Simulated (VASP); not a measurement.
Write the native input for VASP 6.6.1 that does the following.

```yaml
Task: single point
Functional: PBE
Potentials_or_basis: VASP PAW PBE potentials, release 64 (Pa, I)
Cutoff: 520 eV
k_mesh: 4 × 4 × 4
Occupations: gaussian, width 0.05 eV
Spin: collinear spin
Starting_moments: "[2.0, 0.0, 0.0] μB"
Hubbard_terms: Pa f U = 3.0 eV
Dipole_correction: no
Further_INCAR_settings: ALGO = Normal; EDIFF = 1e-07; NBANDS = 24
```

The structure of PaI2 lies in POSCAR:

```
PaI2
1.0
    2.4773251161      1.4302843227      7.4898868445
   -2.4773251161      1.4302843227      7.4898868445
    0.0000000000     -2.8605686453      7.4898868445
Pa I
1 2
Direct
    0.0000000000      0.0000000000      0.0000000000
    0.2520000000      0.2520000000      0.2520000000
    0.7480000000      0.7480000000      0.7480000000
```

These files were run (other wordings do the same):

INCAR

```
PREC = Accurate
ENCUT = 520
EDIFF = 1E-7
ISMEAR = 0
SIGMA = 0.05
LREAL = F
LASPH = T
NELM = 150
ALGO = Normal
ISIF = 2
LWAVE = F
LCHARG = F
ISPIN = 2
MAGMOM = 2 0 0
LORBIT = 11
LMAXMIX = 6
LDAU = T
LDAUTYPE = 2
LDAUL = 3 -1
LDAUU = 3 0
LDAUJ = 0 0
LDAUPRINT = 1
GGA = PE
NBANDS = 24
```

KPOINTS

```
Automatic mesh
0
Gamma
  4 4 4
```

Potentials or basis: VASP PAW PBE potentials, release 64 (Pa, I).

Launch:

```console
$ cat potpaw_PBE.64/Pa/POTCAR potpaw_PBE.64/I/POTCAR > POTCAR
$ mpirun -np 1 vasp_std > vasp.out
```

It gave:

The pressure is -3.7 GPa, the largest force is 0.396 eV/Å and the band gap on the k mesh is zero (filled and empty bands overlap). The net moment is 3.00 μB per cell, the site moments are Pa +2.24; I -0.03 μB and the valence electrons inside the program's atomic spheres are Pa 10.35; I 4.29.

Caveat: the k points lie up to 0.37 Å⁻¹ apart; spin-orbit coupling is left out, which moves the levels of the heavy elements.

Wall time 3.3 min on 1 thread of Intel(R) Xeon(R) 6975P-C (Granite Rapids), on a shared host, peak memory 0.69 GiB.
